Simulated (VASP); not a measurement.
# Al (Fm-3m) in VASP: further runs

Al is run at these levels: RPBE, revPBE, LDA; tasks: density of states, elastic constants.

Everything below comes from runs of VASP 6.6.1. Logs are shortened: lines on timing, memory, paths and dates and some standing lists are left out, and cuts for length are marked.

**1. The cell of the first run**

Symmetry: Fm-3m, No. 225, cubic system. Conventional cell: a = 4.050 Å, b = 4.050 Å, c = 4.050 Å, α = 90.00°, β = 90.00°, γ = 90.00°. Al (site symmetry m-3m) has 12 Al at 2.86 Å within 3.8 Å.

**2. Density of states, RPBE**

POSCAR

```
Al
1.0
    0.0000000000      2.0248050000      2.0248050000
    2.0248050000      0.0000000000      2.0248050000
    2.0248050000      2.0248050000      0.0000000000
Al
1
Direct
    0.0000000000      0.0000000000      0.0000000000
```

INCAR.step1

```
SYSTEM = Al
PREC = Accurate
ENCUT = 520
EDIFF = 1E-6
ISMEAR = -1
SIGMA = 0.05
LREAL = .False.
LASPH = .True.
NELM = 60
ALGO = Fast
ISIF = 2
LWAVE = .False.
LCHARG = .True.
GGA = RP
NBANDS = 8
```

KPOINTS.step1

```
Automatic mesh
0
Gamma
  6 6 6
  0 0 0
```

INCAR.step2

```
SYSTEM = Al
PREC = Accurate
ENCUT = 520
EDIFF = 1E-6
ISMEAR = -5
SIGMA = 0.05
LREAL = .False.
LASPH = .True.
NELM = 60
ALGO = Fast
ISIF = 2
LWAVE = .False.
LCHARG = .False.
GGA = RP
LORBIT = 11
NBANDS = 8
NEDOS = 2001
ICHARG = 11
```

KPOINTS.step2

```
Automatic mesh
0
Gamma
  9 9 9
  0 0 0
```

Potentials or basis: VASP PAW PBE potentials, release 64 (Al).

Started as:

```
$ cat potpaw_PBE.64/Al/POTCAR > POTCAR
$ cp INCAR.step1 INCAR
$ cp KPOINTS.step1 KPOINTS
$ mpirun -np 1 vasp_std > vasp.out
$ cp INCAR.step2 INCAR
$ cp KPOINTS.step2 KPOINTS
$ mpirun -np 1 vasp_std > vasp.out
```

OUTCAR:

```text
SYSTEM = Al
   PREC = Accurate
   ENCUT = 520
   EDIFF = 1E-6
   ISMEAR = -5
   LREAL = .False.
   LASPH = .True.
   NELM = 60
   ISIF = 2
   GGA = RP
   LORBIT = 11
   ICHARG = 11

 ion  position               nearest neighbor table
   1  0.000  0.000  0.000-

  LATTYP: Found a face centered cubic cell.
 ALAT       =     4.0496100000

  Lattice vectors:

 A1 = (   0.0000000000,   2.0248050000,   2.0248050000)
 A2 = (   2.0248050000,   0.0000000000,   2.0248050000)
 A3 = (   2.0248050000,   2.0248050000,   0.0000000000)

Analysis of symmetry for initial positions (statically):
=====================================================================
 Subroutine PRICEL returns:
 Original cell was already a primitive cell.

 Routine SETGRP: Setting up the symmetry group for a
 face centered cubic supercell.

 Subroutine GETGRP returns: Found 48 space group operations
[... 9 lines left out ...]

 Routine SETGRP: Setting up the symmetry group for a
 face centered cubic supercell.

 Subroutine GETGRP returns: Found 48 space group operations
 (whereof 48 operations were pure point group operations)
 out of a pool of 48 trial point group operations.

The dynamic configuration has the point symmetry O_h .

 Subroutine INISYM returns: Found 48 space group operations
 (whereof 48 operations are pure point group operations),
 and found     1 'primitive' translations

----------------------------------------------------------------------------------------

                                     Primitive cell

  volume of cell :      16.6027

  direct lattice vectors                    reciprocal lattice vectors
     0.000000000  2.024805000  2.024805000    -0.246937359  0.246937359  0.246937359
     2.024805000  0.000000000  2.024805000     0.246937359 -0.246937359  0.246937359
     2.024805000  2.024805000  0.000000000     0.246937359  0.246937359 -0.246937359

  length of vectors
     2.863506692  2.863506692  2.863506692     0.427708053  0.427708053  0.427708053

  position of ions in fractional coordinates (direct lattice)
     0.000000000  0.000000000  0.000000000

  ion indices of the primitive-cell ions
   primitive index   ion index
                 1           1

----------------------------------------------------------------------------------------

 KPOINTS: Automatic mesh

Automatic generation of k-mesh.
 Grid dimensions read from file:
 generate k-points for:    9    9    9

 Generating k-lattice:

  Cartesian coordinates                     Fractional coordinates (reciprocal lattice)
    -0.027437484  0.027437484  0.027437484     0.111111111  0.000000000  0.000000000
     0.027437484 -0.027437484  0.027437484     0.000000000  0.111111111  0.000000000
     0.027437484  0.027437484 -0.027437484     0.000000000  0.000000000  0.111111111

  Length of vectors
     0.047523117  0.047523117  0.047523117

  Shift w.r.t. Gamma in fractional coordinates (k-lattice)
     0.000000000  0.000000000  0.000000000

 TETIRR: Found    115 inequivalent tetrahedra from     4374

 Subroutine IBZKPT returns following result:
 ===========================================

 Found     35 irreducible k-points:

 Following reciprocal coordinates:
            Coordinates               Weight
  0.000000  0.000000  0.000000      1.000000
  0.111111  0.000000  0.000000      8.000000
  0.222222  0.000000  0.000000      8.000000
  0.333333  0.000000  0.000000      8.000000
  0.444444  0.000000  0.000000      8.000000
  0.111111  0.111111  0.000000      6.000000
[... 16 lines left out ...]
 -0.333333  0.333333  0.000000     12.000000
  0.444444  0.444444  0.000000      6.000000
 [... further k-points ...]
   k-points           NKPTS =     35   k-points in BZ     NKDIM =     35   number of bands    NBANDS=      8
   number of dos      NEDOS =   2001   number of ions     NIONS =      1
   total plane-waves  NPLWV =  13824
   dimension x,y,z NGX =    24 NGY =   24 NGZ =   24
   dimension x,y,z NGXF=    48 NGYF=   48 NGZF=   48
   ions per type =               1
   NGX,Y,Z   is equivalent  to a cutoff of  13.93, 13.93, 13.93 a.u.
   NGXF,Y,Z  is equivalent  to a cutoff of  27.87, 27.87, 27.87 a.u.
 SYSTEM =  Al
   PREC   = accura    normal or accurate (medium, high low for compatibility)
   ISTART =      0    job   : 0-new  1-cont  2-samecut
   ICHARG =     11    charge: 1-file 2-atom 10-const
   ISPIN  =      1    spin polarized calculation?
   LNONCOLLINEAR =      F non collinear calculations
   LSORBIT =      F    spin-orbit coupling
   LASPH  =      T    aspherical Exc in radial PAW
   ENCUT  =  520.0 eV  38.22 Ry    6.18 a.u.   5.32  5.32  5.32*2*pi/ulx,y,z
   NELM   =     60;   NELMIN=  2; NELMDL=  0     # of ELM steps
   EDIFF  = 0.1E-05   stopping-criterion for ELM
   LREAL  =      F    real-space projection
   EDIFFG = 0.1E-04   stopping-criterion for IOM
   NSW    =      0    number of steps for IOM
   IBRION =     -1    ionic relax: 0-MD 1-quasi-New 2-CG
   NFREE  =      0    steps in history (QN), initial steepest desc. (CG)
   ISIF   =      2    stress and relaxation
   ISYM   =      2    0-nonsym 1-usesym 2-fastsym
   POTIM  = 0.5000    time-step for ionic-motion
   TEBEG  =    0.0;   TEEND  =   0.0 temperature during run
   PSTRESS=    0.0 pullay stress
   NELECT =       3.0000    total number of electrons
   NUPDOWN=      -1.0000    fix difference up-down
   EMIN   =  10.00;   EMAX   =-10.00  energy-range for DOS
   EFERMI =   0.00;   METHOD = LEGACY
   ISMEAR =    -5;   SIGMA  =   0.05  broadening in eV -4-tet -1-fermi 0-gaus
   EFERMI_NEDOS =   21; number of points for ismear=-14 and -15
   IALGO  =     68    algorithm
   IMIX   =      4    mixing-type and parameters
     AMIX     =   0.40;   BMIX     =  1.00
     AMIX_MAG =   1.60;   BMIX_MAG =  1.00
  volume/ion in A,a.u.               =      16.60       112.04
  Fermi-wavevector in a.u.,A,eV,Ry     =   0.925526  1.748991 11.654733  0.856599
  Thomas-Fermi vector in A             =   2.051390
   LORBIT       =     11    0 simple, 1 ext, 2 COOP (PROOUT), +10 PAW based schemes
   GGA     = RP    functional components
   LHFCALC =     F    Hartree Fock is set to
   AEXX    =    0.0000 exact exchange contribution
   IVDW    =     0    specifies the selected vdW correction
   LEPSILON=     F    determine dielectric tensor
   LRPA    =     F    only Hartree local field effects (RPA)
 non-spin polarized calculation
 RMM-DIIS sequential band-by-band and
 Fermi weights with tetrahedron method with Bloechl corrections
  energy-cutoff  :      520.00
  volume of cell :       16.60
 maximum number of plane-waves:       459
 NGX is ok and might be reduce to    24

 number of electron       3.0000000 magnetization

 Free energy of the ion-electron system (eV)
  ---------------------------------------------------
  ext. energy  EPLUGINS =         0.00000000
  ---------------------------------------------------
  free energy    TOTEN  =        -3.48963310 eV

  energy without entropy =       -3.48963310  energy(sigma->0) =       -3.48963310

 E-fermi :   8.0133     XC(G=0): -10.1188

 val. band max:        8.0329007341   @ k =  -0.4444   0.3333   0.1111
 cond. band min:       7.8472915129   @ k =  -0.3333   0.4444   0.1111
 fundamental gap:     -0.1856092212
 Fermi energy:         8.0132700864

 k-point     1 :       0.0000    0.0000    0.0000
  band No.  band energies     occupation
      1      -3.0659      2.00000
      2      20.5917      0.00000
      3      20.5917      0.00000
      4      20.5917      0.00000
      5      22.1668      0.00000
      6      22.1668      0.00000
      7      22.1668      0.00000
      8      24.3724      0.00000

 k-point     2 :       0.1111    0.0000    0.0000
  band No.  band energies     occupation
      1      -2.7318      2.00000
      2      16.8802      0.00000
      3      19.7949      0.00000
      4      19.7949      0.00000
      5      22.7484      0.00000
      6      23.4609      0.00000
      7      23.4609      0.00000
      8      25.8864      0.00000

 k-point     3 :       0.2222    0.0000    0.0000
  band No.  band energies     occupation
      1      -1.7342      2.00000
      2      12.4963      0.00000
      3      19.0318      0.00000
      4      19.0318      0.00000
      5      22.4005      0.00000
      6      23.2660      0.00000
      7      23.2660      0.00000
      8      26.1959      0.00000

 k-point     4 :       0.3333    0.0000    0.0000
  band No.  band energies     occupation
      1      -0.0868      2.00000
      2       8.5244      0.56060
      3      18.7813      0.00000
      4      18.7813      0.00000
      5      21.3673      0.00000
      6      21.3673      0.00000
      7      22.3071      0.00000
      8      25.3027      0.00000

 k-point     5 :       0.4444    0.0000    0.0000
  band No.  band energies     occupation
      1       2.1873      2.00000
      2       5.0774      2.04078
      3      19.0838      0.00000
      4      19.0838      0.00000
      5      19.9482      0.00000
      6      19.9482      0.00000
      7      22.7281      0.00000
      8      23.7693      0.00000
[... 177 lines left out ...]
 k-point    22 :      -0.4444    0.3333    0.0000
  band No.  band energies     occupation
      1       4.6862      2.00000
      2       7.5279      1.78144
      3       8.8042     -0.00109
      4      14.4818      0.00000
      5      16.0679      0.00000
      6      22.7764      0.00000
      7      29.0212      0.00000
      8      31.2867      0.00000

 k-point    23 :      -0.3333    0.3333    0.0000
  band No.  band energies     occupation
      1       4.7324      2.00000
      2       6.9468      2.00803
      3       8.4392      0.00546
      4      15.3437      0.00000
      5      17.0908      0.00000
      6      26.6921      0.00000
      7      28.2176      0.00000
      8      28.2759      0.00000

 k-point    24 :       0.4444    0.4444    0.0000
  band No.  band energies     occupation
      1       3.8462      2.00000
      2       7.8988      0.96746
      3      13.3484      0.00000
      4      13.7174      0.00000
      5      13.7174      0.00000
      6      17.2158      0.00000
      7      32.9674      0.00000
      8      34.5201      0.00000

 [... further k-points ...]
[... 5 lines left out ...]
  --------------------------------------------------------------------------------------
  -------------------------------------------------------------------------------------
  Total       -0.0348684     -0.0348684     -0.0348684      0.0000000     -0.0000000      0.0000000
  in kB       -3.3648338     -3.3648338     -3.3648338      0.0000000     -0.0000000      0.0000000
  external PRESSURE =      -3.3648338 kB  Pullay stress =       0.0000000 kB

 VOLUME and BASIS-vectors are now :
 -----------------------------------------------------------------------------
  energy-cutoff  :      520.00
  volume of cell :       16.60
      direct lattice vectors                 reciprocal lattice vectors
     0.000000000  2.024805000  2.024805000    -0.246937359  0.246937359  0.246937359
     2.024805000  0.000000000  2.024805000     0.246937359 -0.246937359  0.246937359
     2.024805000  2.024805000  0.000000000     0.246937359  0.246937359 -0.246937359

 POSITION                                       TOTAL-FORCE (eV/Angst)
 -----------------------------------------------------------------------------------
      0.00000      0.00000      0.00000         0.000000      0.000000      0.000000
 -----------------------------------------------------------------------------------
    total drift:                                0.000000     -0.000000     -0.000000

  FREE ENERGIE OF THE ION-ELECTRON SYSTEM (eV)
  ---------------------------------------------------
  free  energy   TOTEN  =        -3.4896330953 eV

  energy  without entropy=       -3.4896330953  energy(sigma->0) =       -3.48963310

 total charge

# of ion       s       p       d       tot
------------------------------------------
    1        0.417   0.343   0.000   0.760
```

Wall time 4.6 s (1 thread of AMD EPYC 7R13 (Zen 3), shared host); peak memory 0.1 GiB.

What came out:

| Item | Value |
| --- | --- |
| Valence electrons inside the program's atomic spheres | Al 0.76 |

Levels at points of the mesh, in eV from the Fermi level:
```tsv
k point	band 1	band 2	band 3	band 4	band 5
(0.00, 0.00, 0.00)	-11.08	12.58	12.58	12.58	14.15
```

Caveat: the k points lie up to 0.45 Å⁻¹ apart; the PAW data sets were made with another functional, which shifts forces and pressure a little; tetrahedron occupations give inexact forces and stress in metals.

**3. Density of states, revPBE**

POSCAR is that of step 2.

INCAR.step1

```
SYSTEM = Al
  PREC = Accurate
  ENCUT = 520
  EDIFF = 1E-6
  ISMEAR = -1
  SIGMA = 0.05
  LREAL = .FALSE.
  LASPH = .TRUE.
  NELM = 60
  ALGO = Normal
  ISIF = 2
  LWAVE = .FALSE.
  LCHARG = .TRUE.
  GGA = RE
  NBANDS = 8
```

KPOINTS.step1

```
Automatic mesh
0
G
  6 6 6
  0 0 0
```

INCAR.step2

```
SYSTEM = Al
  PREC = Accurate
  ENCUT = 520
  EDIFF = 1E-6
  ISMEAR = -5
  SIGMA = 0.05
  LREAL = .FALSE.
  LASPH = .TRUE.
  NELM = 60
  ALGO = Normal
  ISIF = 2
  LWAVE = .FALSE.
  LCHARG = .FALSE.
  GGA = RE
  LORBIT = 11
  NEDOS = 2001
  ICHARG = 11
```

KPOINTS.step2

```
Automatic mesh
0
G
  9 9 9
  0 0 0
```

Potentials or basis: VASP PAW PBE potentials, release 64 (Al).

Started as:

```
$ cat potpaw_PBE.64/Al/POTCAR > POTCAR
$ cp INCAR.step1 INCAR
$ cp KPOINTS.step1 KPOINTS
$ mpirun -np 1 vasp_std > vasp.out
$ cp INCAR.step2 INCAR
$ cp KPOINTS.step2 KPOINTS
$ mpirun -np 1 vasp_std > vasp.out
```

It took 4 s on 1 thread of AMD EPYC 7R13 (Zen 3), shared host; peak memory 0.09 GiB.

The run converged. Its results:

```yaml
Valence_electrons_inside_the_program's_atomic_spheres: Al 0.76
```

Levels at points of the mesh, in eV from the Fermi level:
| k point | band 1 | band 2 | band 3 | band 4 | band 5 |
| --- | --- | --- | --- | --- | --- |
| (0.00, 0.00, 0.00) | -11.08 | 12.58 | 12.58 | 12.58 | 14.13 |

Caveat: the k points lie up to 0.45 Å⁻¹ apart; the PAW data sets were made with another functional, which shifts forces and pressure a little; tetrahedron occupations give inexact forces and stress in metals.

**4. Elastic constants, LDA**

INCAR

```
  PREC = Accurate
  ENCUT = 600
  EDIFF = 1E-8
  ISMEAR = -1
  SIGMA = 0.05
  LREAL = False
  LASPH = True
  NELM = 60
  ALGO = Fast
  ISIF = 3
  LWAVE = False
  LCHARG = False
  GGA = CA
  NBANDS = 8
  IBRION = 6
  NFREE = 2
  POTIM = 0.015
  NSW = 1
```

KPOINTS

```
regular mesh
0
Gamma
  8 8 8
```

POSCAR is that of step 3.

Potentials or basis: VASP PAW LDA potentials, release 64 (Al).

Started as:

```
$ cat potpaw_LDA.64/Al/POTCAR > POTCAR
$ mpirun -np 1 vasp_std > vasp.out
```

OUTCAR:

```text
PREC = Accurate
   ENCUT = 600
   EDIFF = 1E-8
   ISMEAR = -1
   LREAL = False
   LASPH = True
   NELM = 60
   ISIF = 3
   GGA = CA
   IBRION = 6
   NFREE = 2
   POTIM = 0.015
   NSW = 1

 ion  position               nearest neighbor table
   1  0.000  0.000  0.000-

  LATTYP: Found a face centered cubic cell.
 ALAT       =     4.0496100000

  Lattice vectors:

 A1 = (   0.0000000000,   2.0248050000,   2.0248050000)
 A2 = (   2.0248050000,   0.0000000000,   2.0248050000)
 A3 = (   2.0248050000,   2.0248050000,   0.0000000000)

Analysis of symmetry for initial positions (statically):
=====================================================================
 Subroutine PRICEL returns:
 Original cell was already a primitive cell.
[... 668 lines left out ...]
  z     0.00000     0.00000    -0.00000     0.00000    -0.00000     0.00000

 INTERNAL STRAIN TENSORS FROM DISPLACED ATOMS
 ============================================

 INTERNAL STRAIN TENSOR FOR ION    1 for displacements in x,y,z  (eV/Angst):
          X           Y           Z          XY          YZ          ZX
  --------------------------------------------------------------------------------
  x     0.00000     0.00000     0.00000     0.00000     0.00000     0.00000
  y     0.00000     0.00000     0.00000     0.00000     0.00000     0.00000
  z     0.00000     0.00000     0.00000     0.00000     0.00000     0.00000

 Eigenvectors and eigenvalues of the dynamical matrix
 ----------------------------------------------------

   1 f/i=    0.000000 THz     0.000000 2PiTHz    0.000000 cm-1     0.000000 meV
             X         Y         Z           dx          dy          dz
      0.000000  0.000000  0.000000     0.466550    0.884495    0.000000

   2 f/i=    0.000000 THz     0.000000 2PiTHz    0.000000 cm-1     0.000000 meV
             X         Y         Z           dx          dy          dz
      0.000000  0.000000  0.000000    -0.884495    0.466550    0.000000

   3 f/i=    0.000000 THz     0.000000 2PiTHz    0.000000 cm-1     0.000000 meV
             X         Y         Z           dx          dy          dz
      0.000000  0.000000  0.000000     0.000000    0.000000    1.000000

--------------------------------------------------------------------------------------------------------

 ELASTIC MODULI CONTR FROM IONIC RELAXATION (kBar)
 Direction    XX          YY          ZZ          XY          YZ          ZX
 --------------------------------------------------------------------------------
 XX           0.0000      0.0000      0.0000      0.0000      0.0000      0.0000
 YY           0.0000      0.0000      0.0000      0.0000      0.0000      0.0000
 ZZ           0.0000      0.0000      0.0000      0.0000      0.0000      0.0000
 XY           0.0000      0.0000      0.0000      0.0000      0.0000      0.0000
 YZ           0.0000      0.0000      0.0000      0.0000      0.0000      0.0000
 ZX           0.0000      0.0000      0.0000      0.0000      0.0000      0.0000
 --------------------------------------------------------------------------------

 TOTAL ELASTIC MODULI (kBar)
 Direction    XX          YY          ZZ          XY          YZ          ZX
 --------------------------------------------------------------------------------
 XX        2002.9566    126.2766    126.2766     -0.0000      0.0000      0.0000
 YY         126.2766   2002.9566    126.2766      0.0000      0.0000      0.0000
 ZZ         126.2766    126.2766   2002.9566     -0.0000     -0.0000      0.0000
 XY          -0.0000      0.0000     -0.0000   -153.2575      0.0000     -0.0000
 YZ           0.0000      0.0000     -0.0000      0.0000   -153.2575      0.0000
 ZX           0.0000      0.0000      0.0000     -0.0000      0.0000   -153.2575
 --------------------------------------------------------------------------------
```

It took 43 s on 1 thread of Intel Xeon Platinum 8488C (Sapphire Rapids), shared host; peak memory 0.16 GiB.

Results:

* Elastic constants C11, C12, C44: 197, 9, -15 GPa
* Voigt bulk modulus: 72 GPa

Elastic tensor in Voigt notation (GPa, in the Cartesian axes of the cell as first typed):
```
197   9   9   0   0   0
  9 197   9   0   0   0
  9   9 197   0   0   0
  0   0   0 -15   0   0
  0   0   0   0 -15   0
  0   0   0   0   0 -15
```

Clamped-ion elastic tensor (GPa):
```
197   9   9   0   0   0
  9 197   9   0   0   0
  9   9 197   0   0   0
  0   0   0 -15   0   0
  0   0   0   0 -15   0
  0   0   0   0   0 -15
```

Note on the elastic constants: the cell is under a tension of 3.7 GPa (a pressure of −3.7 GPa), the mean of the first three numbers on OUTCAR's first "in kB" line. That line isn't among those quoted here. With IBRION = 6, VASP's tables follow a convention in which the nine constants of the upper-left block (C11, C12, …, C33) lack the cell's pressure, while stability, moduli and sound speeds follow from the slopes of stress against strain, which include it. So 3.7 GPa was taken from those nine, and the others, such as C44, are unchanged. That makes C11 197 GPa in place of 200, and the Voigt bulk modulus 72 GPa in place of 75. The table in the OUTCAR excerpt is as VASP printed it.

Caveat: the cell is under stress, which shifts elastic constants; the elastic tensor has a negative eigenvalue, so either the cell is unstable as it stands or the mesh is too thin.
